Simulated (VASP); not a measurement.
Here is a VASP 6.6.1 calculation.

The input INCAR:

```
ALGO = Normal
EDIFF = 1E-6
ENCUT = 600
GGA = PE
GGA_COMPAT = False
ISIF = 2
ISMEAR = -1
LASPH = True
LCHARG = False
LREAL = False
LWAVE = False
NBANDS = 16
NELM = 120
PREC = Accurate
SIGMA = 0.02
```

Contents of KPOINTS:

```
k-points
0
Gamma
  12 12 4
```

Contents of POSCAR:

```
Mg2SO
1.0
    3.5306881004      0.0000000000      0.0000000000
   -1.7653440502      3.0576655878      0.0000000000
    0.0000000000      0.0000000000      5.7654199068
O S Mg
1 1 2
Direct
    0.6666666667      0.3333333333      0.0037252319
    0.3333333333      0.6666666667      0.4935375712
    0.6666666667      0.3333333333      0.6712166673
    0.3333333333      0.6666666667      0.0815205296
```

Potentials or basis: VASP PAW PBE potentials, release 64 (O, S, Mg).

Command:

```sh
$ cat potpaw_PBE.64/O/POTCAR potpaw_PBE.64/S/POTCAR potpaw_PBE.64/Mg/POTCAR > POTCAR
$ mpirun -np 1 vasp_std > vasp.out
```

Task: Estimate the largest force.

Result: 0.153 eV/Å.

Task: What does it give for the pressure?

Result: 9.1 GPa.

Forces on the atoms (eV/Å):
```
O    0.000  0.000  0.153
S    0.000  0.000 -0.109
Mg   0.000  0.000 -0.033
Mg   0.000  0.000 -0.011
```

Caveat: the cell differs from its parent crystal (strain -2.7%); the cell stands under pressure.

The PBE single point behind this (4 atoms in its input) needed 2 min on one MPI rank of Intel Xeon (Emerald Rapids). The host was shared with other jobs, which can slow a run.
